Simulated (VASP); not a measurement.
# Al (Fm-3m) in VASP: notebook

Al is run at these levels: LDA; tasks: single point, relaxation of cell and atoms.

All numbers are computed with VASP 6.6.1; they aren't measurements. Logs are shortened: lines on timing, memory, paths and dates and some standing lists are left out, and cuts for length are marked.

### 1 The cell of the first run

It takes space group Fm-3m (No. 225, cubic). Conventional cell: a = 4.020 Å, b = 4.020 Å, c = 4.020 Å, α = 90.00°, β = 90.00°, γ = 90.00°. Al (site symmetry m-3m) has 12 Al at 2.84 Å within 3.7 Å.

### 2 Single point, LDA

The input, INCAR:

```
ALGO     = Normal         # electronic algorithm
EDIFF    = 1E-6           # SCF threshold, eV
ENCUT    = 500            # plane-wave cutoff, eV
GGA      = CA             # functional
GGA_COMPAT= F            
ISIF     = 2              # what is computed and relaxed
ISMEAR   = 0              # smearing method
LASPH    = T              # aspherical terms in the spheres
LCHARG   = T              # write CHGCAR
LELF     = T              # ELF
LREAL    = F              # projectors in reciprocal space
LVHAR    = T            
LWAVE    = F              # write WAVECAR
NBANDS   = 8              # bands
NELM     = 120            # most SCF steps
PREC     = Accurate       # precision mode
SIGMA    = 0.1            # smearing width, eV
```

The input, KPOINTS:

```
k-points
0
Gamma
  8 8 8
```

The input, POSCAR:

```
Al
1.0
    0.0000000000      2.0100000000      2.0100000000
    2.0100000000      0.0000000000      2.0100000000
    2.0100000000      2.0100000000      0.0000000000
Al
1
Direct
    0.0000000000      0.0000000000      0.0000000000
```

Potentials or basis: VASP PAW LDA potentials, release 64 (Al).

Started as:

```bash
$ cat potpaw_LDA.64/Al/POTCAR > POTCAR
$ mpirun -np 1 vasp_std > vasp.out
```

OUTCAR:

```text
EDIFF = 1E-6
   ENCUT = 500
   GGA = CA
   ISIF = 2
   ISMEAR = 0
   LASPH = T
   LREAL = F
   NELM = 120
   PREC = Accurate

 ion  position               nearest neighbor table
   1  0.000  0.000  0.000-

  LATTYP: Found a face centered cubic cell.
 ALAT       =     4.0200000000

  Lattice vectors:

 A1 = (   0.0000000000,   2.0100000000,   2.0100000000)
 A2 = (   2.0100000000,   0.0000000000,   2.0100000000)
 A3 = (   2.0100000000,   2.0100000000,   0.0000000000)

Analysis of symmetry for initial positions (statically):
=====================================================================
 Subroutine PRICEL returns:
 Original cell was already a primitive cell.

 Routine SETGRP: Setting up the symmetry group for a
 face centered cubic supercell.

 Subroutine GETGRP returns: Found 48 space group operations
 (whereof 48 operations were pure point group operations)
 out of a pool of 48 trial point group operations.

The static configuration has the point symmetry O_h .

Analysis of symmetry for dynamics (positions and initial velocities):
=====================================================================
 Subroutine PRICEL returns:
 Original cell was already a primitive cell.

 Routine SETGRP: Setting up the symmetry group for a
 face centered cubic supercell.

 Subroutine GETGRP returns: Found 48 space group operations
 (whereof 48 operations were pure point group operations)
 out of a pool of 48 trial point group operations.

The dynamic configuration has the point symmetry O_h .

 Subroutine INISYM returns: Found 48 space group operations
 (whereof 48 operations are pure point group operations),
 and found     1 'primitive' translations

----------------------------------------------------------------------------------------

                                     Primitive cell

  volume of cell :      16.2412

  direct lattice vectors                    reciprocal lattice vectors
     0.000000000  2.010000000  2.010000000    -0.248756219  0.248756219  0.248756219
     2.010000000  0.000000000  2.010000000     0.248756219 -0.248756219  0.248756219
     2.010000000  2.010000000  0.000000000     0.248756219  0.248756219 -0.248756219

  length of vectors
     2.842569260  2.842569260  2.842569260     0.430858410  0.430858410  0.430858410

  position of ions in fractional coordinates (direct lattice)
     0.000000000  0.000000000  0.000000000

  ion indices of the primitive-cell ions
   primitive index   ion index
                 1           1

----------------------------------------------------------------------------------------

 KPOINTS: k-points

Automatic generation of k-mesh.
 Grid dimensions read from file:
 generate k-points for:    8    8    8

 Generating k-lattice:

  Cartesian coordinates                     Fractional coordinates (reciprocal lattice)
    -0.031094527  0.031094527  0.031094527     0.125000000  0.000000000  0.000000000
     0.031094527 -0.031094527  0.031094527     0.000000000  0.125000000  0.000000000
     0.031094527  0.031094527 -0.031094527     0.000000000  0.000000000  0.125000000

  Length of vectors
     0.053857301  0.053857301  0.053857301

  Shift w.r.t. Gamma in fractional coordinates (k-lattice)
     0.000000000  0.000000000  0.000000000

 Subroutine IBZKPT returns following result:
 ===========================================

 Found     29 irreducible k-points:

 Following reciprocal coordinates:
            Coordinates               Weight
  0.000000  0.000000  0.000000      1.000000
  0.125000  0.000000  0.000000      8.000000
  0.250000  0.000000  0.000000      8.000000
  0.375000  0.000000  0.000000      8.000000
  0.500000  0.000000  0.000000      4.000000
  0.125000  0.125000  0.000000      6.000000
[... 16 lines left out ...]
  0.500000  0.250000  0.125000     48.000000
 -0.375000  0.250000  0.125000     24.000000
 [... further k-points ...]
   k-points           NKPTS =     29   k-points in BZ     NKDIM =     29   number of bands    NBANDS=      8
   number of dos      NEDOS =    301   number of ions     NIONS =      1
   total plane-waves  NPLWV =  13824
   dimension x,y,z NGX =    24 NGY =   24 NGZ =   24
   dimension x,y,z NGXF=    48 NGYF=   48 NGZF=   48
   ions per type =               1
   NGX,Y,Z   is equivalent  to a cutoff of  14.04, 14.04, 14.04 a.u.
   NGXF,Y,Z  is equivalent  to a cutoff of  28.07, 28.07, 28.07 a.u.
 SYSTEM =  unknown system
   PREC   = accura    normal or accurate (medium, high low for compatibility)
   ISTART =      0    job   : 0-new  1-cont  2-samecut
   ICHARG =      2    charge: 1-file 2-atom 10-const
   ISPIN  =      1    spin polarized calculation?
   LNONCOLLINEAR =      F non collinear calculations
   LSORBIT =      F    spin-orbit coupling
   LASPH  =      T    aspherical Exc in radial PAW
   ENCUT  =  500.0 eV  36.75 Ry    6.06 a.u.   5.18  5.18  5.18*2*pi/ulx,y,z
   NELM   =    120;   NELMIN=  2; NELMDL= -5     # of ELM steps
   EDIFF  = 0.1E-05   stopping-criterion for ELM
   LREAL  =      F    real-space projection
   EDIFFG = 0.1E-04   stopping-criterion for IOM
   NSW    =      0    number of steps for IOM
   IBRION =     -1    ionic relax: 0-MD 1-quasi-New 2-CG
   NFREE  =      0    steps in history (QN), initial steepest desc. (CG)
   ISIF   =      2    stress and relaxation
   ISYM   =      2    0-nonsym 1-usesym 2-fastsym
   POTIM  = 0.5000    time-step for ionic-motion
   TEBEG  =    0.0;   TEEND  =   0.0 temperature during run
   PSTRESS=    0.0 pullay stress
   NELECT =       3.0000    total number of electrons
   NUPDOWN=      -1.0000    fix difference up-down
   EMIN   =  10.00;   EMAX   =-10.00  energy-range for DOS
   EFERMI =   0.00;   METHOD = LEGACY
   ISMEAR =     0;   SIGMA  =   0.10  broadening in eV -4-tet -1-fermi 0-gaus
   EFERMI_NEDOS =   21; number of points for ismear=-14 and -15
   IALGO  =     38    algorithm
   IMIX   =      4    mixing-type and parameters
     AMIX     =   0.40;   BMIX     =  1.00
     AMIX_MAG =   1.60;   BMIX_MAG =  1.00
  volume/ion in A,a.u.               =      16.24       109.60
  Fermi-wavevector in a.u.,A,eV,Ry     =   0.932343  1.761873 11.827055  0.869264
  Thomas-Fermi vector in A             =   2.058931
   LORBIT       =      0    0 simple, 1 ext, 2 COOP (PROOUT), +10 PAW based schemes
   GGA     = CA    functional components
   LHFCALC =     F    Hartree Fock is set to
   AEXX    =    0.0000 exact exchange contribution
   IVDW    =     0    specifies the selected vdW correction
   LEPSILON=     F    determine dielectric tensor
   LRPA    =     F    only Hartree local field effects (RPA)
 non-spin polarized calculation
 Gauss-broadening in eV      SIGMA  =   0.10
  energy-cutoff  :      500.00
  volume of cell :       16.24
 maximum number of plane-waves:       428
 NGX is ok and might be reduce to    24

 number of electron       3.0000000 magnetization

 Free energy of the ion-electron system (eV)
  ---------------------------------------------------
  ext. energy  EPLUGINS =         0.00000000
  ---------------------------------------------------
  free energy    TOTEN  =        -4.18448720 eV

  energy without entropy =       -4.18137711  energy(sigma->0) =       -4.18293215

 E-fermi :   8.0162     XC(G=0): -10.4014

 val. band max:        7.6331644230   @ k =  -0.2500   0.3750   0.1250
 cond. band min:       8.0925109082   @ k =   0.5000   0.2500   0.1250
 fundamental gap:      0.4593464851
 Fermi energy:         8.0162272204

 k-point     1 :       0.0000    0.0000    0.0000
  band No.  band energies     occupation
      1      -3.2520      2.00000
      2      20.6149      0.00000
      3      20.6149      0.00000
      4      20.6149      0.00000
      5      22.0559      0.00000
      6      22.0559      0.00000
      7      22.0559      0.00000
      8      24.6870      0.00000

 k-point     2 :       0.1250    0.0000    0.0000
  band No.  band energies     occupation
      1      -2.8243      2.00000
      2      16.3058      0.00000
      3      19.6552      0.00000
      4      19.6552      0.00000
      5      22.7585      0.00000
      6      23.6002      0.00000
      7      23.6002      0.00000
      8      25.6676      0.00000

 k-point     3 :       0.2500    0.0000    0.0000
  band No.  band energies     occupation
      1      -1.5491      2.00000
      2      11.4122      0.00000
      3      18.8852      0.00000
      4      18.8852      0.00000
      5      22.4288      0.00000
      6      22.7303      0.00000
      7      22.7303      0.00000
      8      26.8907      0.00000

 k-point     4 :       0.3750    0.0000    0.0000
  band No.  band energies     occupation
      1       0.5506      2.00000
      2       7.0843      2.00000
      3      18.7930      0.00000
      4      18.7930      0.00000
      5      20.7451      0.00000
      6      20.7451      0.00000
      7      22.5153      0.00000
      8      24.8078      0.00000

 k-point     5 :       0.5000    0.0000    0.0000
  band No.  band energies     occupation
      1       3.3451      2.00000
      2       3.5420      2.00000
      3      19.3611      0.00000
      4      19.3611      0.00000
      5      19.4653      0.00000
      6      19.4653      0.00000
      7      23.2910      0.00000
      8      23.3138      0.00000
[... 177 lines left out ...]
 k-point    22 :       0.3750    0.2500    0.1250
  band No.  band energies     occupation
      1      -0.4255      2.00000
      2      11.8262      0.00000
      3      13.2340      0.00000
      4      16.7685      0.00000
      5      20.1530      0.00000
      6      21.9167      0.00000
      7      24.9501      0.00000
      8      28.2853      0.00000

 k-point    23 :       0.5000    0.2500    0.1250
  band No.  band energies     occupation
      1       1.6560      2.00000
      2       8.0925      0.28067
      3      12.5559      0.00000
      4      14.6228      0.00000
      5      20.7788      0.00000
      6      22.8707      0.00000
      7      24.9995      0.00000
      8      28.9706      0.00000

 k-point    24 :      -0.3750    0.2500    0.1250
  band No.  band energies     occupation
      1       4.3971      2.00000
      2       4.6433      2.00000
      3      12.9594      0.00000
      4      13.4178      0.00000
      5      21.3023      0.00000
      6      21.7420      0.00000
      7      28.2671      0.00000
      8      28.5978      0.00000

 [... further k-points ...]

------------------------ aborting loop because EDIFF is reached ----------------------------------------

  FORCE on cell =-STRESS in cart. coord.  units (eV):
  Direction    XX          YY          ZZ          XY          YZ          ZX
  --------------------------------------------------------------------------------------
  -------------------------------------------------------------------------------------
  Total       -0.2039965     -0.2039965     -0.2039965     -0.0000000      0.0000000     -0.0000000
  in kB      -20.1240399    -20.1240399    -20.1240399     -0.0000000      0.0000000     -0.0000000
  external PRESSURE =     -20.1240399 kB  Pullay stress =       0.0000000 kB

 VOLUME and BASIS-vectors are now :
 -----------------------------------------------------------------------------
  energy-cutoff  :      500.00
  volume of cell :       16.24
      direct lattice vectors                 reciprocal lattice vectors
     0.000000000  2.010000000  2.010000000    -0.248756219  0.248756219  0.248756219
     2.010000000  0.000000000  2.010000000     0.248756219 -0.248756219  0.248756219
     2.010000000  2.010000000  0.000000000     0.248756219  0.248756219 -0.248756219

 POSITION                                       TOTAL-FORCE (eV/Angst)
 -----------------------------------------------------------------------------------
      0.00000      0.00000      0.00000        -0.000000     -0.000000      0.000000
 -----------------------------------------------------------------------------------
    total drift:                                0.000000     -0.000000      0.000000

  FREE ENERGIE OF THE ION-ELECTRON SYSTEM (eV)
  ---------------------------------------------------
  free  energy   TOTEN  =        -4.1844871998 eV

  energy  without entropy=       -4.1813771089  energy(sigma->0) =       -4.18293215
```

Wall time 2.7 s (1 thread of Intel Xeon 8481C, shared host); peak memory 0.12 GiB.

Results:

```
Free energy            : -4.1845 eV
Pressure               : -2.0 GPa
Band gap on the k mesh : zero (an odd number of electrons rules out a gap without spin polarisation)
```

Levels at points of the mesh, in eV from the Fermi level:
| k point | band 1 | band 2 | band 3 | band 4 | band 5 | band 6 |
| --- | --- | --- | --- | --- | --- | --- |
| (0.00, 0.00, 0.00) | -11.27 | 12.60 | 12.60 | 12.60 | 14.04 | 14.04 |
| (0.50, 0.00, 0.00) | -4.67 | -4.47 | 11.34 | 11.34 | 11.45 | 11.45 |
| (0.50, 0.50, 0.00) | -2.99 | -1.68 | 5.24 | 5.55 | 5.55 | 9.04 |

### 3 Relaxation of cell and atoms, LDA

The input, INCAR:

```
ALGO = Normal
EDIFF = 1E-7
EDIFFG = -0.002
ENCUT = 500
GGA = CA
GGA_COMPAT = F
IBRION = 2
ISIF = 3
ISMEAR = 0
LASPH = T
LCHARG = F
LREAL = F
LWAVE = F
NELM = 120
NELMIN = 4
NSW = 100
PREC = Accurate
SIGMA = 0.1
```

The input, KPOINTS:

```
k-points
0
Gamma
  18 18 18
```

POSCAR is that of step 2.

Potentials or basis: VASP PAW LDA potentials, release 64 (Al).

Started as:

```bash
$ cat potpaw_LDA.64/Al/POTCAR > POTCAR
$ mpirun -np 1 vasp_std > vasp.out
```

OUTCAR:

```text
EDIFF = 1E-7
   EDIFFG = -0.002
   ENCUT = 500
   GGA = CA
   IBRION = 2
   ISIF = 3
   ISMEAR = 0
   LASPH = T
   LREAL = F
   NELM = 120
   NELMIN = 4
   NSW = 100
   PREC = Accurate

 ion  position               nearest neighbor table
   1  0.000  0.000  0.000-

  LATTYP: Found a face centered cubic cell.
 ALAT       =     4.0200000000

  Lattice vectors:

 A1 = (   0.0000000000,   2.0100000000,   2.0100000000)
 A2 = (   2.0100000000,   0.0000000000,   2.0100000000)
 A3 = (   2.0100000000,   2.0100000000,   0.0000000000)

Analysis of symmetry for initial positions (statically):
=====================================================================
 Subroutine PRICEL returns:
 Original cell was already a primitive cell.

 Routine SETGRP: Setting up the symmetry group for a
 face centered cubic supercell.

 Subroutine GETGRP returns: Found 48 space group operations
 (whereof 48 operations were pure point group operations)
 out of a pool of 48 trial point group operations.

The static configuration has the point symmetry O_h .

Analysis of symmetry for dynamics (positions and initial velocities):
[... 167 lines left out ...]
  Total       -0.2082277     -0.2082277     -0.2082277     -0.0000000     -0.0000000      0.0000000
  in kB      -20.5414430    -20.5414430    -20.5414430     -0.0000000     -0.0000000      0.0000000
  external PRESSURE =     -20.5414430 kB  Pullay stress =       0.0000000 kB
[... 57 lines left out ...]
--------------------------------------- Ionic step        3  -------------------------------------------

 number of electron       3.0000000 magnetization

 Free energy of the ion-electron system (eV)
  ---------------------------------------------------
  ext. energy  EPLUGINS =         0.00000000
  ---------------------------------------------------
  free energy    TOTEN  =        -4.19018155 eV

  energy without entropy =       -4.18719359  energy(sigma->0) =       -4.18868757

 E-fermi :   8.2281     XC(G=0): -10.5009

 val. band max:        8.2104359254   @ k =  -0.2778   0.2778   0.0556
 cond. band min:       8.2353843371   @ k =  -0.4444   0.3333   0.1111
 fundamental gap:      0.0249484117
 Fermi energy:         8.2281200297

 k-point     1 :       0.0000    0.0000    0.0000
  band No.  band energies     occupation
      1      -3.1575      2.00000
      2      21.0385      0.00000
      3      21.0385      0.00000
      4      21.0385      0.00000
      5      22.6871      0.00000
[... 177 lines left out ...]
 k-point    24 :      -0.2222    0.0556    0.0000
  band No.  band energies     occupation
      1      -1.4746      2.00000
      2      12.1537      0.00000
      3      17.7129      0.00000
      4      20.6053      0.00000
      5      22.3737      0.00000

 [... further k-points ...]

------------------------ aborting loop because EDIFF is reached ----------------------------------------

  FORCE on cell =-STRESS in cart. coord.  units (eV):
  Direction    XX          YY          ZZ          XY          YZ          ZX
  --------------------------------------------------------------------------------------
  -------------------------------------------------------------------------------------
  Total        0.0001350      0.0001350      0.0001350     -0.0000000     -0.0000000      0.0000000
  in kB        0.0136795      0.0136795      0.0136795     -0.0000000     -0.0000000      0.0000000
  external PRESSURE =       0.0136795 kB  Pullay stress =       0.0000000 kB
[... 16 lines left out ...]
  FREE ENERGIE OF THE ION-ELECTRON SYSTEM (eV)
  ---------------------------------------------------
  free  energy   TOTEN  =        -4.1901815534 eV

  energy  without entropy=       -4.1871935863  energy(sigma->0) =       -4.18868757

 reached required accuracy - stopping structural energy minimisation
```

OSZICAR:

```text
N       E                     dE             d eps       ncg     rms          rms(c)
DAV:   1    -0.199393903801E+01   -0.19939E+01   -0.86835E+02  2125   0.321E+02
DAV:   2    -0.419998001304E+01   -0.22060E+01   -0.19767E+01  2510   0.309E+01
DAV:   3    -0.421652534014E+01   -0.16545E-01   -0.16484E-01  2595   0.324E+00
[... 15 lines left out ...]
       N       E                     dE             d eps       ncg     rms          rms(c)
DAV:   1    -0.419018866309E+01   -0.67871E-04   -0.72610E-04  2475   0.171E-01    0.219E-02
DAV:   2    -0.419018441847E+01    0.42446E-05   -0.43843E-06  2155   0.182E-02    0.872E-03
DAV:   3    -0.419018167867E+01    0.27398E-05   -0.11161E-06  2470   0.631E-03    0.255E-03
DAV:   4    -0.419018155348E+01    0.12519E-06   -0.62792E-08  1390   0.154E-03    0.150E-03
DAV:   5    -0.419018155345E+01    0.27271E-10   -0.30229E-09  1120   0.510E-04
   3 F= -.41901816E+01 E0= -.41886876E+01  d E =-.278008E-02
```

CONTCAR:

```text
Al
   1.00000000000000
    -0.0000000000000000    1.9923600719257613    1.9923600719257613
     1.9923600719257613   -0.0000000000000000    1.9923600719257613
     1.9923600719257613    1.9923600719257613    0.0000000000000000
  Al
     1
Direct
     0.0000000000000000    0.0000000000000000    0.0000000000000000

  0.00000000E+00  0.00000000E+00  0.00000000E+00
```

Run time: 18 s. Hardware: 1 thread of Intel Xeon 8481C, shared host; peak memory 0.13 GiB.

Results:

```
Free energy                           : -4.1902 eV
Relaxed volume                        : 15.82 Å³/atom
Relaxed cell                          : a = 2.818 Å, b = 2.818 Å, c = 2.818 Å, α = 60.00°, β = 60.00°, γ = 60.00°
Space group after relaxing (to 0.1 Å) : Fm-3m (No. 225)
Energy gained by relaxing             : 2.8 meV/atom
Ionic steps                           : 3
Pressure after relaxing               : 0.0 GPa
Band gap on the k mesh                : zero (an odd number of electrons rules out a gap without spin polarisation)
```

The path:
```tsv
step	energy change (eV)	largest force (eV/Å)	pressure (GPa)	volume (Å³)
1	0.0000	0.0000	-2.05	16.24
2	-0.0027	0.0000	0.32	15.76
3	-0.0028	0.0000	0.00	15.82
```

Final structure:
```
Al
1.0
     0.00000    1.99236    1.99236
     1.99236    0.00000    1.99236
     1.99236    1.99236    0.00000
Al
1
Direct
  0.00000 0.00000 0.00000
```

The gap in the log of VASP goes by the Fermi energy; the results here count the filled bands.